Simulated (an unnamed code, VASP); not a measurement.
**MoS2 in VASP and in the unnamed code**

File INCAR:

```
SYSTEM = MoS2
ALGO     = Normal         ! electronic algorithm
EDIFF    = 1E-8           ! SCF threshold, eV
ENCUT    = 520            ! plane-wave cutoff, eV
GGA      = CA             ! functional
ISIF     = 2              ! what is computed and relaxed
ISMEAR   = -1             ! smearing method
LASPH    = .True.         ! aspherical terms in the spheres
LCHARG   = .False.        ! write CHGCAR
LEFG     = .True.       
LREAL    = .False.        ! projectors in reciprocal space
LWAVE    = .False.        ! write WAVECAR
NBANDS   = 35             ! bands
NELM     = 100            ! most SCF steps
PREC     = Accurate       ! precision mode
SIGMA    = 0.03           ! smearing width, eV
```

KPOINTS

```
k-points
0
Gamma
  10 10 3
  0 0 0
```

File POSCAR:

```
MoS2
1.0
    3.1504296109      0.0000000000      0.0000000000
   -1.5752148055      2.7283520759      0.0000000000
    0.0000000000      0.0000000000     12.2538792915
Mo S
2 4
Direct
    0.3333333333      0.6666666667      0.2500000000
    0.6666666667      0.3333333333      0.7500000000
    0.3333333333      0.6666666667      0.6275000000
    0.6666666667      0.3333333333      0.1275000000
    0.3333333333      0.6666666667      0.8725000000
    0.6666666667      0.3333333333      0.3725000000
```

Input for the unnamed code:

```yaml
crystal:
  lattice:
    - [3.1504296109, 0.0, 0.0]
    - [-1.5752148055, 2.7283520759, 0.0]
    - [0.0, 0.0, 12.2538792915]
  atoms:
    - { symbol: Mo, position: [0.3333333333, 0.6666666667, 0.25] }
    - { symbol: Mo, position: [0.6666666667, 0.3333333333, 0.75] }
    - { symbol: S, position: [0.3333333333, 0.6666666667, 0.6275] }
    - { symbol: S, position: [0.6666666667, 0.3333333333, 0.1275] }
    - { symbol: S, position: [0.3333333333, 0.6666666667, 0.8725] }
    - { symbol: S, position: [0.6666666667, 0.3333333333, 0.3725] }
kpoints:
  mp_grid: { grid: [10, 10, 3] }
scf:
  occupations: { method: fermi_dirac, width: 0.03 }
hamiltonian:
  xc: lda
  pseudopotentials: { kind: all_electron, datasets: crystal }
output:
  forces: true
  stress: true
  eigenvalues: true
  efg: { contact_densities: true }
```

Change from the starting cell: volume scaled by 0.99, crystal datasets.

Alike in both runs: task electric field gradients; functional LDA; k mesh 10 × 10 × 3; occupations fermi-dirac, width 0.03 eV; no spin polarisation.

|  | VASP | unnamed code |
| --- | --- | --- |
| version | VASP 6.6.1 | unnamed code |
| potentials or method | VASP PAW LDA potentials, release 64 (Mo_sv, S), cutoff 520 eV | all-electron PAW with datasets made for the crystal, scalar-relativistic |

```tsv
	VASP	unnamed code	unnamed code less VASP
pressure (GPa)	2.8	2.8	-0.05
traceless stress, the component that is largest in VASP (GPa)	4.72	4.76	+0.043
rms of the force components (eV/Å)	0.447	0.443	-0.0039
size of Vzz on the site where it differs most (V/Å²)	97.9	94.6	-3.27
```

LDA's correlation is that of Perdew and Zunger in VASP and of Perdew and Wang (1992) in the unnamed code. Atom by atom the forces differ by 0.004 eV/Å (rms over components). The unnamed code ran all-electron here, and VASP with PAW potentials.

Time and hardware:

|  | VASP | unnamed code |
| --- | --- | --- |
| wall time | not given | 11 s |
| run on | 1 core | 2 threads |
| processor | Intel Xeon Platinum 8488C (Sapphire Rapids) | Arm Neoverse V1 |
| launch command | `mpirun -np 1 vasp_std > vasp.out` | `dft run input.yaml --threads 2 --pin off --max-ram 8192MiB --backend cpu --events-out ev --progress --plain --runs-dir out` |

Each run was timed once on a host shared with other jobs, which can slow it. A time includes anything else that the run computed. The unnamed code was a development build.
